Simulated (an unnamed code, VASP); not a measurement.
## Two plane-wave programs on CsMgBiO3

```
Cs Mg Bi O
1.0
     3.13958    1.81263    3.76564
    -3.13958    1.81263    3.76564
     0.00000   -3.62527    3.76564
Cs Mg Bi O
1 1 1 3
Direct
  0.89881 0.90476 0.89429
  0.30215 0.31011 0.31136
  0.56850 0.55842 0.56884
  0.50144 0.97981 0.50214
  0.49710 0.49684 0.97461
  0.98179 0.49985 0.49856
```

Change from the starting cell: all atoms moved at random, sigma 0.02 Å a component.

Alike in both runs: task single point; functional LDA; k mesh 6 × 6 × 6; occupations gaussian, width 0.05 eV; no spin polarisation.

```csv
,VASP,unnamed code
version,VASP 6.6.1,unnamed code
potentials or method,"VASP PAW LDA potentials, release 64 (Cs_sv, Mg, Bi_d, O)","scalar-relativistic, plane waves, PAW"
plane-wave cutoff (eV),520,420
valence electrons in the cell,44,52
```

VASP gave:

* gap on the k mesh at the Fermi level (eV): 2.56
* least direct gap on the mesh (eV): 2.57
* pressure (GPa): 0.0
* traceless stress, the component that is largest in VASP (GPa): -1.09
* rms of the force components (eV/Å): 0.440

Task: Which values does the unnamed code return?

Result: gap on the k mesh at the Fermi level (eV): 2.58; least direct gap on the mesh (eV): 2.60; pressure (GPa): -0.1; traceless stress, the component that is largest in VASP (GPa): -1.07; rms of the force components (eV/Å): 0.420.

LDA's correlation is that of Perdew and Zunger in VASP and of Perdew and Wang (1992) in the unnamed code. Atom by atom the forces differ by 0.038 eV/Å (rms over components). VASP's potentials hold 44 valence electrons a cell and the unnamed code's 52, so a difference there can come from the potentials and not from the codes.

Spin-orbit coupling is off throughout.

Time and hardware:

|  | VASP | unnamed code |
| --- | --- | --- |
| wall time | not given | 17 s |
| run on | 1 core | 1 thread |
| processor | Intel Xeon 8259CL | AMD EPYC 9R45 (Zen 5) |
| launch command | `mpirun -np 1 vasp_std > vasp.out` | `dft run input.yaml --threads 1 --pin off --max-ram 2560MiB --backend cpu --events-out ev --progress --plain --runs-dir out` |

Each run was timed once on a host shared with other jobs, which can slow it. A run may also have computed things that aren't shown. The unnamed code was a development build. These times show the scale of the cost.
